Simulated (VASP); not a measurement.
Runs of VASP 6.6.1 on YN. The structure is that of space group F-43m (No. 216), or close to it. The cells are those of the table. 

```csv
level,cell,k mesh,smearing,gap on the mesh (eV),pressure (GPa)
PBE+D4,"a = 3.704 Å, angles 60.0°, 2 atoms",9 × 9 × 9,fermi-dirac 0.05 eV,2.17,-0.3
PBE,"a = 3.745 Å, angles 60.0°, 2 atoms",6 × 6 × 6,fermi-dirac 0.05 eV,(a),-1.3
PBE,"a = 3.745 Å, angles 60.0°, 2 atoms",9 × 9 × 9,gaussian 0.014 eV,2.08,-1.3
PBE,"a = 3.745 Å, angles 60.0°, 2 atoms",9 × 9 × 9,gaussian 0.015 eV,2.08,-1.3
PBE,"a = 3.745 Å, angles 60.0°, 2 atoms",9 × 9 × 9,gaussian 0.018 eV,2.08,-1.3
BLYP,"a = 3.745 Å, angles 60.0°, 2 atoms",9 × 9 × 9,fermi-dirac 0.05 eV,2.31,2.1
PBE,"a = 3.745 Å, angles 60.0°, 2 atoms",9 × 9 × 9,gaussian 0.012 eV,2.08,-1.3
PBE,"a = 3.745 Å, angles 60.0°, 2 atoms",9 × 9 × 9,gaussian 0.013 eV,2.08,-1.3
PBE+D3(BJ),"a = 3.707 Å, angles 60.0°, 2 atoms",9 × 9 × 9,fermi-dirac 0.05 eV,2.16,(c)
PBE,"a = 3.745 Å, angles 60.0°, 2 atoms",9 × 9 × 9,gaussian 0.016 eV,2.08,-1.3
PBEsol,"a = 3.745 Å, angles 60.0°, 2 atoms",8 × 8 × 8,fermi-dirac 0.02 eV,1.92,-4.6
RPBE,"a = 3.745 Å, angles 60.0°, 2 atoms",9 × 9 × 9,gaussian 0.02 eV,(b),1.1
```

Alike in all rows: task single point; potentials or basis VASP PAW PBE potentials, release 64 (Y_sv, N); no spin polarisation; cutoff (eV) 600.

Q: Fill in the values left out.

A: (a) 2.03; (b) 2.19; (c) -0.2.

Caveats: the PAW data sets were made with another functional, which shifts forces and pressure a little (some runs).

A k mesh can miss the band edges, and the runs leave out spin-orbit coupling on Y.

Wall-clock times with 2 atoms in the input: RPBE single point, 17 s; PBEsol single point, 25 s; PBE single point (7 runs), 21 to 40 s each; PBE+D4 single point, 35 s; PBE+D3(BJ) single point, 38 s; BLYP single point, 52 s. They ran on one MPI rank of various Intel Xeon processors. Launch command: `mpirun -np 1 vasp_std > vasp.out`. Each time covers all that its run computed. The hosts were shared, so the times are rough.
